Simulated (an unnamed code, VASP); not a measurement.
## One calculation of W, two programs

File INCAR:

```
ALGO = Fast
EDIFF = 1E-6
ENCUT = 520
GGA = PS
ISIF = 2
ISMEAR = 0
LASPH = T
LCHARG = F
LREAL = F
LWAVE = F
NBANDS = 13
NELM = 80
PREC = Accurate
SIGMA = 0.15
```

KPOINTS

```
k-points
0
Gamma
  20 20 20
```

The input POSCAR:

```
W
1.0
    0.0000000000      2.0604500000      1.9691000000
    2.0604500000      0.0000000000      1.9691000000
    2.0604500000      2.0604500000      0.0000000000
W
1
Direct
    0.0000000000      0.0000000000      0.0000000000
```

Input for the unnamed code:

```yaml
crystal:
  lattice:
    - [0.0, 2.06045, 1.9691]
    - [2.06045, 0.0, 1.9691]
    - [2.06045, 2.06045, 0.0]
  atoms:
    - { symbol: W, position: [0.0, 0.0, 0.0] }
basis:
  ecutwfc: 420
kpoints:
  mp_grid: { grid: [20, 20, 20] }
hamiltonian:
  xc: pbesol
scf:
  occupations: { method: gaussian, width: 0.15 }
output:
  forces: true
  stress: true
  eigenvalues: true
```

Change from the starting cell: strain +0.015 along x and y, -0.030 along z, atoms carried along.

Alike in both runs: task single point; functional PBEsol; k mesh 20 × 20 × 20; occupations gaussian, width 0.15 eV; no spin polarisation.

|  | VASP | unnamed code |
| --- | --- | --- |
| version | VASP 6.6.1 | unnamed code |
| potentials or method | VASP PAW PBE potentials, release 64 (W_sv) | scalar-relativistic, plane waves, PAW |
| plane-wave cutoff (eV) | 520 | 420 |
| valence electrons in the cell | 14 | 14 |

|  | VASP | unnamed code | unnamed code less VASP |
| --- | --- | --- | --- |
| gap on the k mesh at the Fermi level (eV) | none | none | - |
| pressure (GPa) | -12.1 | -12.5 | -0.47 |
| traceless stress, the component that is largest in VASP (GPa) | -9.28 | -9.23 | +0.049 |

VASP's potentials were made for PBE, not for PBEsol. A gap of «none» marks a metal or a gap that the smearing closes. The functional is the same, so the differences come from potentials, cutoffs and numerics.

Spin-orbit coupling is off throughout.

Time and hardware:

- unnamed code: 5.3 s of wall time on 1 thread of an Arm Neoverse V2, started by `dft run input.yaml --threads 1 --pin off --max-ram 2560MiB --backend cpu --events-out ev --progress --plain --runs-dir out`.

Each run was timed once on a shared host, so it is rough. A time includes anything else that the run computed. The unnamed code was a development build. These times show the scale of the cost.
